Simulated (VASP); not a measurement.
A run of VASP 6.6.1:

INCAR

```
SYSTEM = CaF2
ALGO = Normal
EDIFF = 1E-7
EDIFFG = -0.002
ENCUT = 600
GGA = PE
GGA_COMPAT = .FALSE.
IBRION = 2
ISIF = 3
ISMEAR = 0
LASPH = .TRUE.
LCHARG = .FALSE.
LREAL = .FALSE.
LWAVE = .FALSE.
NELM = 120
NELMIN = 4
NSW = 100
PREC = Accurate
SIGMA = 0.02
```

The input KPOINTS:

```
k-points
0
G
  6 6 6
  0 0 0
```

File POSCAR:

```
CaF2
1.0
    0.0000000000      2.7316045000      2.7316045000
    2.7316045000      0.0000000000      2.7316045000
    2.7316045000      2.7316045000      0.0000000000
Ca F
1 2
Direct
    0.0000000000      0.0000000000      0.0000000000
    0.2500000000      0.2500000000      0.2500000000
    0.7500000000      0.7500000000      0.7500000000
```

Potentials or basis: VASP PAW PBE potentials, release 64 (Ca_sv, F).

Launch:

```bash
$ cat potpaw_PBE.64/Ca_sv/POTCAR potpaw_PBE.64/F/POTCAR > POTCAR
$ mpirun -np 1 vasp_std > vasp.out
```

Hardware: 1 thread of Intel Xeon 8259CL, with other jobs on the host.

Question: How long does it take, and how much memory?

Answer: It took 41 s on 1 thread of Intel Xeon 8259CL, on a shared host, peak memory 0.19 GiB. Counts: scf iterations 25, k points 16, ion steps 2.
